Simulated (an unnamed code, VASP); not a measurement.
**CsBr: VASP beside the unnamed code**

```
Cs Br
1.0
     0.00000    3.68431    3.68431
     3.68431    0.00000    3.68431
     3.68431    3.68431    0.00000
Cs Br
1 1
Direct
  0.00000 0.00000 0.00000
  0.50000 0.50000 0.50000
```

Alike in both runs: functional PBE; k mesh 6 × 6 × 6; occupations gaussian, width 0.02 eV; no spin polarisation.

The unnamed code relaxed the structure, and its values are those at the end. VASP's run is a single point on that final structure, the one shown.

```csv
,VASP,unnamed code
version,VASP 6.6.1,unnamed code
potentials or method,"VASP PAW PBE potentials, release 64 (Cs_sv, Br), cutoff 500 eV","scalar-relativistic, plane waves, PAW"
valence electrons in the cell,16,16
```

|  | VASP | unnamed code | unnamed code less VASP |
| --- | --- | --- | --- |
| gap on the k mesh at the Fermi level (eV) | 4.28 | 4.29 | +0.010 |
| least direct gap on the mesh (eV) | 4.28 | 4.29 | +0.010 |
| pressure (GPa) | 0.1 | 0.1 | -0.02 |

Neither program's run includes spin-orbit coupling.
